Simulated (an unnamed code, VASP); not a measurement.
# Two plane-wave programs on LiBr

```
CELL_PARAMETERS angstrom
0.00000 2.73955 2.73955
2.73955 0.00000 2.73955
2.73955 2.73955 0.00000
ATOMIC_POSITIONS crystal
Li 0.00000 0.00000 0.00000
Br 0.50000 0.50000 0.50000
```

Alike in both runs: task single point; functional HSE06; k mesh 6 × 6 × 6; no spin polarisation.

|  | VASP | unnamed code |
| --- | --- | --- |
| version | VASP 6.6.1 | unnamed code |
| potentials or method | VASP PAW PBE potentials, release 64 (Li_sv, Br) | plane waves, PAW |
| plane-wave cutoff (eV) | 650 | 420 |
| occupations | gaussian, width 0.01 eV | fixed |
| valence electrons in the cell | 10 | 10 |

|  | VASP | unnamed code | unnamed code less VASP |
| --- | --- | --- | --- |
| gap on the k mesh at the Fermi level (eV) | 6.21 | 6.21 | +0.005 |
| pressure (GPa) | -0.2 | -0.1 | +0.12 |

The unnamed code's warnings: stress exchange threshold loose, stress scf threshold loose.

Run times:

- unnamed code: 28 s of wall time on 2 threads (processor not recorded), started by `dft run input.yaml --threads 2 --pin off --max-ram 2211MiB --backend cpu --events-out ev --progress --plain --runs-dir out`.

Each run was timed once on a shared host, so it is rough. A time includes anything else that the run computed. The unnamed code was a development build.
